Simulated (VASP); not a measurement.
The system is Y.

```
Y
1.0
    -2.02086    2.02086    2.02086
     2.02086   -2.02086    2.02086
     2.02086    2.02086   -2.02086
Y
1
Direct
  0.00000 0.00000 0.00000
```

This isn't the form of Y at room conditions, which is hcp.

```yaml
Program: VASP 6.6.1
Task: relaxation of cell and atoms
Functional: RPBE
Potentials_or_basis: VASP PAW PBE potentials, release 64 (Y_sv)
Cutoff: 500 eV
k_mesh: 11 × 11 × 11
Occupations: fermi-dirac, width 0.1 eV
Spin: no spin polarisation
```

At the start: pressure 1.5 GPa; volume 33.01 Å³/atom.

Problem. Where does the relaxation end?

Solution. Over 3 steps the energy falls by 6.4 meV/atom and the volume is 34.39 Å³/atom (+4.2 %); space group Im-3m (No. 229, to 0.1 Å) before and after.

The path:
```tsv
step	energy change (eV)	largest force (eV/Å)	pressure (GPa)	volume (Å³)
1	0.0000	0.0000	1.55	33.01
2	-0.0063	0.0000	-0.17	34.56
3	-0.0064	0.0000	-0.01	34.39
```

Final structure:
```
CELL_PARAMETERS angstrom
-2.04856 2.04856 2.04856
2.04856 -2.04856 2.04856
2.04856 2.04856 -2.04856
ATOMIC_POSITIONS crystal
Y 0.00000 0.00000 0.00000
```

Caveat: the PAW data sets were made with another functional, which shifts forces and pressure a little.

Time and hardware: the RPBE cell relaxation behind this took 40 s of wall time on one MPI rank of Intel Xeon 8481C. Launch command: `mpirun -np 1 vasp_std > vasp.out`. The host was shared with other jobs, which can slow a run.
